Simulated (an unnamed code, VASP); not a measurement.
# Si: VASP beside the unnamed code

```
Si
1.0
    -0.02543    2.72391    2.72391
     2.72391   -0.02543    2.72391
     2.72391    2.72391   -0.02543
Si
2
Direct
  0.99943 0.99943 0.99943
  0.25057 0.25057 0.25057
```

Change from the starting cell: epitaxial_111 strain +1.0%.

Alike in both runs: task single point; functional r2SCAN; k mesh 8 × 8 × 8; no spin polarisation.

|  | VASP | unnamed code |
| --- | --- | --- |
| version | VASP 6.6.1 | unnamed code |
| potentials or method | VASP PAW PBE potentials, release 64 (Si) | plane waves, PAW |
| plane-wave cutoff (eV) | 520 | 500 |
| occupations | gaussian, width 0.01 eV | fixed |
| valence electrons in the cell | 8 | 8 |

The unnamed code gave:

```
gap on the k mesh at the Fermi level (eV)                     : 0.75
pressure (GPa)                                                : -1.5
traceless stress, the component that is largest in VASP (GPa) : 0.74
```

Task: Estimate VASP's values.

Result: gap on the k mesh at the Fermi level (eV): 0.76; pressure (GPa): -1.7; traceless stress, the component that is largest in VASP (GPa): 0.75.

VASP's potentials were made for PBE, not for r2SCAN.

How long it took:

|  | VASP | unnamed code |
| --- | --- | --- |
| wall time | not given | 1.8 s |
| run on | 1 core | 2 threads |
| processor | Intel Xeon Platinum 8124M (Skylake/Cascade Lake) | AMD EPYC 7R13 (Zen 3) |
| launch command | `mpirun -np 1 vasp_std > vasp.out` | `dft run input.yaml --threads 2 --pin off --max-ram 20275MiB --backend cpu --events-out ev --progress --plain --runs-dir out` |

Each run was timed once on a host shared with other jobs, which can slow it. A time includes anything else that the run computed. The unnamed code was a development build. These times show the scale of the cost.
